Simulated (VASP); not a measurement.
# Y: electric field gradients with LDA

The system is Y.

```
Y
1.0
     0.00000    2.48500    2.53470
     2.48500    0.00000    2.53470
     2.48500    2.48500    0.00000
Y
1
Direct
  0.00000 0.00000 0.00000
```

This cell differs from its parent crystal: zz strain of +2 %.

```json
{
  "Program": "VASP 6.6.1",
  "Task": "electric field gradients",
  "Functional": "LDA",
  "Potentials or basis": "VASP PAW LDA potentials, release 64 (Y_sv)",
  "Cutoff": "400 eV",
  "k mesh": "13 × 13 × 13",
  "Occupations": "fermi-dirac, width 0.05 eV",
  "Spin": "no spin polarisation",
  "Dipole correction": "no",
  "Further INCAR settings": "ALGO = Normal; EDIFF = 1e-08; NBANDS = 12"
}
```

```yaml
Pressure: -2.6 GPa
Band_gap_on_the_k_mesh: zero (an odd number of electrons rules out a gap without spin polarisation)
Largest_electric_field_gradient_by_atom: Y -2.0 V/Å²
```

Stress tensor (GPa, compression positive):
```
-2.42  0.00  0.00
 0.00 -2.42  0.00
 0.00  0.00 -3.06
```

Levels at points of the mesh, in eV from the Fermi level:
```csv
k point,band 2,band 3,band 4,band 5,band 6,band 7,band 8,band 9,band 10,band 11
"(0.00, 0.00, 0.00)",-22.14,-22.14,-22.14,-4.80,1.66,1.83,1.83,3.73,3.98,9.16
```

Electric field gradients, principal values (V/Å²):
| atom | least | middle | greatest (by size) |
| --- | --- | --- | --- |
| 1 Y | 0.994 | 0.994 | -1.988 |

Run time: 31 s on 1 thread of Intel Xeon 8481C, with other jobs on the host, peak memory 0.18 GiB.

Caveat: the cell differs from its parent crystal (zz strain of +2 %); without QUAD_EFG the Cq values of the log hold for a quadrupole moment of 1 mb, not for the nuclei.
